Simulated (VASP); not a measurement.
Input of a VASP 6.6.1 run:

The input INCAR:

```
PREC = Accurate
ENCUT = 520
EDIFF = 1E-6
ISMEAR = -1
SIGMA = 0.05
LREAL = Auto
LASPH = True
NELM = 120
ALGO = Normal
ISIF = 2
LWAVE = False
LCHARG = True
GGA = PE
LELF = True
LVHAR = True
NBANDS = 81
GGA_COMPAT = False
NELMDL = -8
```

The input KPOINTS:

```
regular mesh
0
Gamma
  1 1 1
```

The input POSCAR:

```
Si21H11F3
1.0
    7.6791800000      0.0000000000      0.0000000000
    0.0000000000      7.6791800000      0.0000000000
    0.0000000000      0.0000000000     20.5543620000
H Si F
11 21 3
Direct
    0.4093926695      0.0000000000      0.0486514736
    0.0906086327      0.0000000000      0.0486514736
    0.9093939718      0.0000000000      0.0486514736
    0.5906099349      0.0000000000      0.0486514736
    0.4093926695      0.5000013022      0.0486514736
    0.0906086327      0.5000013022      0.0486514736
    0.9093939718      0.5000013022      0.0486514736
    0.5906099349      0.5000013022      0.0486514736
    0.7502754200      0.0204709357      0.4161938960
    0.2500006511      0.4650496537      0.4137078057
    0.7500279978      0.4861977451      0.4122725872
    0.2500006511      0.0000000000      0.0907593240
    0.7500019533      0.0000000000      0.0907593240
    0.2500006511      0.5000013022      0.0907593240
    0.7500019533      0.5000013022      0.0907593240
    0.2500136733      0.2490370066      0.1514763630
    0.7499889311      0.2520451402      0.1499973582
    0.2500136733      0.7508874645      0.1592460034
    0.7499889311      0.7488169310      0.1583362208
    0.0001823111      0.2493104733      0.2106998018
    0.4998189911      0.2492323399      0.2107289927
   -0.0024221336      0.7474105308      0.2250227956
    0.5024234358      0.7474235530      0.2250373911
   -0.0082821343      0.0162777797      0.2844359752
    0.5082183254      0.0162387130      0.2844992221
   -0.0028909337      0.4799861444      0.2858857891
    0.5028922359      0.4799731221      0.2858857891
    0.2499485622      0.1116395240      0.3164972963
    0.7500279978      0.0935907219      0.3460627968
    0.2500006511      0.4189119151      0.3410760207
    0.7500019533      0.4104214252      0.3426961148
    0.7535960871      0.0396526712      0.5802563952
    0.8750934345      0.2014147344      0.5950513083
    0.5522985527      0.0636786740      0.5945307376
    0.8327191184     -0.1469297503      0.5944918164
```

Potentials or basis: VASP PAW PBE potentials, release 64 (H, Si, F).

The run is started by

```bash
$ cat potpaw_PBE.64/H/POTCAR potpaw_PBE.64/Si/POTCAR potpaw_PBE.64/F/POTCAR > POTCAR
$ mpirun -np 1 vasp_gam > vasp.out
```

Task: Predict the largest force.

Result: 3.300 eV/Å.

Forces on the atoms (eV/Å):
```
H   -0.922 -0.089  0.095
H    0.922 -0.089  0.095
H   -0.927 -0.093  0.084
H    0.927 -0.093  0.084
H   -0.924  0.093  0.098
H    0.924  0.092  0.098
H   -0.941  0.071  0.070
H    0.941  0.071  0.070
H    0.000  0.229 -0.419
H    0.000 -0.204 -0.484
H    0.000 -0.288 -0.531
Si   0.000 -0.469 -0.285
Si   0.000 -0.366 -0.370
Si   0.001  0.393 -0.168
Si  -0.001  0.608 -0.522
Si   0.001  0.066 -0.017
Si   0.000 -0.309  0.250
Si  -0.001 -0.036 -0.009
Si   0.001  0.059 -0.083
Si  -0.044  0.225  0.514
Si   0.043  0.227  0.512
Si   0.029 -0.006  0.407
Si  -0.029 -0.007  0.407
Si  -0.144 -1.083 -0.422
Si   0.144 -1.083 -0.423
Si   0.084  0.904 -0.722
Si  -0.083  0.903 -0.722
Si   0.001  0.753  0.441
Si   0.000  0.106  0.659
Si   0.000 -0.517  0.459
Si   0.000 -0.070  0.982
Si   0.009  0.012 -3.300
F    0.410  0.553  1.056
F   -0.682  0.079  1.047
F    0.262 -0.640  1.047
```

Caveat: the k points lie up to 0.82 Å⁻¹ apart, too coarse for converged energies, forces and pressures; there is no dipole correction, which matters where the two faces differ.

Cost: the PBE single point behind this (35 atoms in its input) took 10 min (wall time) on one MPI rank of Intel Xeon 8259CL. The host was shared with other jobs, which can slow a run.
